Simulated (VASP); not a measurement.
# H2Os (P4/mmm) in VASP: single point with PBE

Aim: the single point of H2Os with PBE.

All numbers are computed with VASP 6.6.1; they aren't measurements. Logs are shortened: lines on timing, memory, paths and dates and some standing lists are left out, and cuts for length are marked.

**1. The cell of the first run**

It takes space group P4/mmm (No. 123, tetragonal). Conventional cell: a = 2.692 Å, b = 2.692 Å, c = 3.518 Å, α = 90.00°, β = 90.00°, γ = 90.00°. H (site symmetry 4/mmm) has 2 Os at 1.76 Å within 2.3 Å. Within 2.7 Å of H (site symmetry 4/mmm) lie 4 Os at 1.90 Å and 12 H at 2.59 to 2.69 Å. Os (site symmetry 4/mmm) has 6 H at 1.76 to 1.90 Å within 2.3 Å.

The cell was generated, and may not be a known phase.

**2. Single point, PBE**

Input file INCAR:

```
SYSTEM = H2Os
PREC = Accurate
ENCUT = 600
EDIFF = 1E-6
ISMEAR = 0
SIGMA = 0.1
LREAL = .FALSE.
LASPH = .TRUE.
NELM = 120
ALGO = Normal
ISIF = 2
LWAVE = .FALSE.
LCHARG = .FALSE.
GGA = PE
NBANDS = 12
GGA_COMPAT = .FALSE.
```

Input file KPOINTS:

```
Automatic mesh
0
G
  18 18 14
  0 0 0
```

Input file POSCAR:

```
H2Os
1.0
    2.6923345305      0.0000000000      0.0000000000
    0.0000000000      2.6923345305      0.0000000000
    0.0000000000      0.0000000000      3.5182230735
H Os
2 1
Direct
    0.5000000000      0.5000000000      0.5000000000
    0.0000000000      0.0000000000      0.0000000000
    0.5000000000      0.5000000000      0.0000000000
```

Potentials or basis: VASP PAW PBE potentials, release 64 (H, Os).

On the command line:

```bash
$ cat potpaw_PBE.64/H/POTCAR potpaw_PBE.64/Os/POTCAR > POTCAR
$ mpirun -np 1 vasp_std > vasp.out
```

OUTCAR:

```text
SYSTEM = H2Os
   PREC = Accurate
   ENCUT = 600
   EDIFF = 1E-6
   ISMEAR = 0
   LREAL = .FALSE.
   LASPH = .TRUE.
   NELM = 120
   ISIF = 2
   GGA = PE

 ion  position               nearest neighbor table
   1  0.500  0.500  0.500-   3 1.76   3 1.76
   2  0.000  0.000  0.000-   3 1.90   3 1.90   3 1.90   3 1.90
   3  0.500  0.500  0.000-   1 1.76   1 1.76   2 1.90   2 1.90   2 1.90   2 1.90

  LATTYP: Found a simple tetragonal cell.
 ALAT       =     2.6923345305
 C/A-ratio  =     1.3067555438

  Lattice vectors:

 A1 = (   2.6923345305,   0.0000000000,   0.0000000000)
 A2 = (   0.0000000000,   2.6923345305,   0.0000000000)
 A3 = (   0.0000000000,   0.0000000000,   3.5182230735)

Analysis of symmetry for initial positions (statically):
=====================================================================
 Subroutine PRICEL returns:
 Original cell was already a primitive cell.

 Routine SETGRP: Setting up the symmetry group for a
 simple tetragonal supercell.

 Subroutine GETGRP returns: Found 16 space group operations
 (whereof 16 operations were pure point group operations)
 out of a pool of 16 trial point group operations.

The static configuration has the point symmetry D_4h.

Analysis of symmetry for dynamics (positions and initial velocities):
=====================================================================
 Subroutine PRICEL returns:
 Original cell was already a primitive cell.

 Routine SETGRP: Setting up the symmetry group for a
 simple tetragonal supercell.

 Subroutine GETGRP returns: Found 16 space group operations
 (whereof 16 operations were pure point group operations)
 out of a pool of 16 trial point group operations.

The dynamic configuration has the point symmetry D_4h.

 Subroutine INISYM returns: Found 16 space group operations
 (whereof 16 operations are pure point group operations),
 and found     1 'primitive' translations

----------------------------------------------------------------------------------------

                                     Primitive cell

  volume of cell :      25.5024

  direct lattice vectors                    reciprocal lattice vectors
     2.692334531  0.000000000  0.000000000     0.371424869  0.000000000  0.000000000
     0.000000000  2.692334531  0.000000000     0.000000000  0.371424869  0.000000000
     0.000000000  0.000000000  3.518223074     0.000000000  0.000000000  0.284234393

  length of vectors
     2.692334531  2.692334531  3.518223074     0.371424869  0.371424869  0.284234393

  position of ions in fractional coordinates (direct lattice)
     0.500000000  0.500000000  0.500000000
     0.000000000  0.000000000  0.000000000
     0.500000000  0.500000000  0.000000000

  ion indices of the primitive-cell ions
   primitive index   ion index
                 1           1
                 2           2
                 3           3

----------------------------------------------------------------------------------------

 KPOINTS: Automatic mesh

Automatic generation of k-mesh.
 Grid dimensions read from file:
 generate k-points for:   18   18   14

 Generating k-lattice:

  Cartesian coordinates                     Fractional coordinates (reciprocal lattice)
     0.020634715  0.000000000  0.000000000     0.055555556  0.000000000  0.000000000
     0.000000000  0.020634715  0.000000000     0.000000000  0.055555556  0.000000000
     0.000000000  0.000000000  0.020302457     0.000000000  0.000000000  0.071428571

  Length of vectors
     0.020634715  0.020634715  0.020302457

  Shift w.r.t. Gamma in fractional coordinates (k-lattice)
     0.000000000  0.000000000  0.000000000

 Subroutine IBZKPT returns following result:
 ===========================================

 Found    440 irreducible k-points:

 Following reciprocal coordinates:
            Coordinates               Weight
  0.000000  0.000000  0.000000      1.000000
  0.055556  0.000000  0.000000      4.000000
  0.111111  0.000000  0.000000      4.000000
  0.166667  0.000000  0.000000      4.000000
  0.222222  0.000000  0.000000      4.000000
  0.277778  0.000000  0.000000      4.000000
[... 16 lines left out ...]
  0.277778  0.111111  0.000000      8.000000
  0.333333  0.111111  0.000000      8.000000
 [... further k-points ...]
   k-points           NKPTS =    440   k-points in BZ     NKDIM =    440   number of bands    NBANDS=     12
   number of dos      NEDOS =    301   number of ions     NIONS =      3
   total plane-waves  NPLWV =  16128
   dimension x,y,z NGX =    24 NGY =   24 NGZ =   28
   dimension x,y,z NGXF=    48 NGYF=   48 NGZF=   56
   ions per type =               2   1
   NGX,Y,Z   is equivalent  to a cutoff of  14.82, 14.82, 13.23 a.u.
   NGXF,Y,Z  is equivalent  to a cutoff of  29.64, 29.64, 26.46 a.u.
 SYSTEM =  H2Os
   PREC   = accura    normal or accurate (medium, high low for compatibility)
   ISTART =      0    job   : 0-new  1-cont  2-samecut
   ICHARG =      2    charge: 1-file 2-atom 10-const
   ISPIN  =      1    spin polarized calculation?
   LNONCOLLINEAR =      F non collinear calculations
   LSORBIT =      F    spin-orbit coupling
   LASPH  =      T    aspherical Exc in radial PAW
   ENCUT  =  600.0 eV  44.10 Ry    6.64 a.u.   5.38  5.38  7.03*2*pi/ulx,y,z
   NELM   =    120;   NELMIN=  2; NELMDL= -5     # of ELM steps
   EDIFF  = 0.1E-05   stopping-criterion for ELM
   LREAL  =      F    real-space projection
   EDIFFG = 0.1E-04   stopping-criterion for IOM
   NSW    =      0    number of steps for IOM
   IBRION =     -1    ionic relax: 0-MD 1-quasi-New 2-CG
   NFREE  =      0    steps in history (QN), initial steepest desc. (CG)
   ISIF   =      2    stress and relaxation
   ISYM   =      2    0-nonsym 1-usesym 2-fastsym
   POTIM  = 0.5000    time-step for ionic-motion
   TEBEG  =    0.0;   TEEND  =   0.0 temperature during run
   PSTRESS=    0.0 pullay stress
   NELECT =      10.0000    total number of electrons
   NUPDOWN=      -1.0000    fix difference up-down
   EMIN   =  10.00;   EMAX   =-10.00  energy-range for DOS
   EFERMI =   0.00;   METHOD = LEGACY
   ISMEAR =     0;   SIGMA  =   0.10  broadening in eV -4-tet -1-fermi 0-gaus
   EFERMI_NEDOS =   21; number of points for ismear=-14 and -15
   IALGO  =     38    algorithm
   IMIX   =      4    mixing-type and parameters
     AMIX     =   0.40;   BMIX     =  1.00
     AMIX_MAG =   1.60;   BMIX_MAG =  1.00
  volume/ion in A,a.u.               =       8.50        57.37
  Fermi-wavevector in a.u.,A,eV,Ry     =   1.198251  2.264365 19.535310  1.435805
  Thomas-Fermi vector in A             =   2.334145
   LORBIT       =      0    0 simple, 1 ext, 2 COOP (PROOUT), +10 PAW based schemes
   GGA     = PE    functional components
   LHFCALC =     F    Hartree Fock is set to
   AEXX    =    0.0000 exact exchange contribution
   IVDW    =     0    specifies the selected vdW correction
   LEPSILON=     F    determine dielectric tensor
   LRPA    =     F    only Hartree local field effects (RPA)
 non-spin polarized calculation
 Gauss-broadening in eV      SIGMA  =   0.10
  energy-cutoff  :      600.00
  volume of cell :       25.50
 maximum number of plane-waves:       872
 NGX is ok and might be reduce to    24

 number of electron      10.0000002 magnetization

 Free energy of the ion-electron system (eV)
  ---------------------------------------------------
  ext. energy  EPLUGINS =         0.00000000
  ---------------------------------------------------
  free energy    TOTEN  =       -16.06928829 eV

  energy without entropy =      -16.05954092  energy(sigma->0) =      -16.06441461

 E-fermi :   4.2337     XC(G=0): -11.4169

 val. band max:        4.2308393463   @ k =   0.5000   0.1111   0.5000
 cond. band min:       4.2349807002   @ k =   0.3889   0.3333   0.4286
 fundamental gap:      0.0041413539
 Fermi energy:         4.2337209863

 k-point     1 :       0.0000    0.0000    0.0000
  band No.  band energies     occupation
      1      -6.6674      2.00000
      2      -3.3895      2.00000
      3      -0.4540      2.00000
      4       4.8720      0.00000
      5       4.8720      0.00000
      6       5.8457      0.00000
      7       9.8255      0.00000
      8      13.2440      0.00000
      9      17.6928      0.00000
     10      17.6928      0.00000
     11      18.6190      0.00000
     12      20.6200      0.00000

 k-point     2 :       0.0556    0.0000    0.0000
  band No.  band energies     occupation
      1      -6.5795      2.00000
      2      -3.3537      2.00000
      3      -0.3905      2.00000
      4       4.6835      0.00000
      5       4.8825      0.00000
      6       5.7292      0.00000
      7      10.0488      0.00000
      8      13.0290      0.00000
      9      16.7363      0.00000
     10      17.8723      0.00000
     11      19.3031      0.00000
     12      20.6842      0.00000

 k-point     3 :       0.1111    0.0000    0.0000
  band No.  band energies     occupation
      1      -6.3218      2.00000
      2      -3.2484      2.00000
      3      -0.2083      2.00000
      4       4.2105      1.25755
      5       4.9131      0.00000
      6       5.4105      0.00000
      7      10.6274      0.00000
      8      12.3914      0.00000
      9      15.5848      0.00000
     10      18.3739      0.00000
     11      19.3331      0.00000
     12      21.1238      0.00000

 k-point     4 :       0.1667    0.0000    0.0000
  band No.  band energies     occupation
      1      -5.9122      2.00000
      2      -3.0802      2.00000
      3       0.0635      2.00000
      4       3.6134      2.00000
      5       4.9603      0.00000
      6       4.9629      0.00000
      7      11.4030      0.00000
      8      11.4509      0.00000
      9      14.5994      0.00000
     10      18.9029      0.00000
     11      19.1074      0.00000
     12      21.5539      0.00000

 k-point     5 :       0.2222    0.0000    0.0000
  band No.  band energies     occupation
      1      -5.3786      2.00000
      2      -2.8586      2.00000
      3       0.3650      2.00000
      4       3.0057      2.00000
      5       4.4665      0.00100
      6       5.0189      0.00000
      7      10.4558      0.00000
      8      12.2645      0.00000
      9      13.6933      0.00000
     10      18.5279      0.00000
     11      19.9717      0.00000
     12      21.8640      0.00000
[... 228 lines left out ...]
      1      -5.6083      2.00000
      2      -2.9515      2.00000
      3       0.3499      2.00000
      4       3.6118      2.00000
      5       4.3915      0.02564
      6       4.4540      0.00184
      7      11.7211      0.00000
      8      12.1251      0.00000
      9      14.7220      0.00000
     10      16.6737      0.00000
     11      18.9257      0.00000
     12      24.0077      0.00000

 k-point    22 :       0.2222    0.1111    0.0000
  band No.  band energies     occupation
      1      -5.1117      2.00000
      2      -2.7466      2.00000
      3       0.6711      2.00000
      4       3.0516      2.00000
      5       3.9089      2.00000
      6       4.5024      0.00014
      7      11.0316      0.00000
      8      12.9701      0.00000
      9      13.7992      0.00000
     10      17.1519      0.00000
     11      18.6273      0.00000
     12      24.5303      0.00000

 k-point    23 :       0.2778    0.1111    0.0000
  band No.  band energies     occupation
      1      -4.5422      2.00000
      2      -2.5142      2.00000
      3       0.8760      2.00000
      4       2.5221      2.00000
      5       3.5948      2.00000
      6       4.5732      0.00000
      7      10.2849      0.00000
      8      12.9894      0.00000
      9      13.8445      0.00000
     10      17.7079      0.00000
     11      18.4277      0.00000
     12      24.1833      0.00000

 k-point    24 :       0.3333    0.1111    0.0000
  band No.  band energies     occupation
      1      -3.9472      2.00000
      2      -2.2731      2.00000
      3       0.8118      2.00000
      4       2.0757      2.00000
      5       3.5541      2.00000
      6       4.6455      0.00000
      7       9.6764      0.00000
      8      12.2979      0.00000
      9      14.6986      0.00000
     10      18.1243      0.00000
     11      18.5037      0.00000
     12      23.1253      0.00000

 [... further k-points ...]

------------------------ aborting loop because EDIFF is reached ----------------------------------------

  FORCE on cell =-STRESS in cart. coord.  units (eV):
  Direction    XX          YY          ZZ          XY          YZ          ZX
  --------------------------------------------------------------------------------------
  -------------------------------------------------------------------------------------
  Total        0.0817343      0.0817343      0.1303481      0.0000000     -0.0000000      0.0000000
  in kB        5.1349209      5.1349209      8.1890573      0.0000000     -0.0000000      0.0000000
  external PRESSURE =       6.1529664 kB  Pullay stress =       0.0000000 kB

 VOLUME and BASIS-vectors are now :
 -----------------------------------------------------------------------------
  energy-cutoff  :      600.00
  volume of cell :       25.50
      direct lattice vectors                 reciprocal lattice vectors
     2.692334531  0.000000000  0.000000000     0.371424869  0.000000000  0.000000000
     0.000000000  2.692334531  0.000000000     0.000000000  0.371424869  0.000000000
     0.000000000  0.000000000  3.518223074     0.000000000  0.000000000  0.284234393

 POSITION                                       TOTAL-FORCE (eV/Angst)
 -----------------------------------------------------------------------------------
      1.34617      1.34617      1.75911         0.000000      0.000000      0.000000
      0.00000      0.00000      0.00000         0.000000      0.000000      0.000000
      1.34617      1.34617      0.00000         0.000000      0.000000      0.000000
 -----------------------------------------------------------------------------------
    total drift:                                0.000000     -0.000000     -0.000000

  FREE ENERGIE OF THE ION-ELECTRON SYSTEM (eV)
  ---------------------------------------------------
  free  energy   TOTEN  =       -16.0692882926 eV

  energy  without entropy=      -16.0595409239  energy(sigma->0) =      -16.06441461
```

Run time: 69 s. Hardware: 1 thread of Intel Xeon 8481C, shared host; peak memory 0.3 GiB.

Results:

```
Free energy            : -16.0693 eV
Pressure               : 0.6 GPa
Band gap on the k mesh : zero (bands 5 and 6 overlap by 4.93 eV)
```

Caveat: spin-orbit coupling is left out, which moves the levels of the heavy elements.
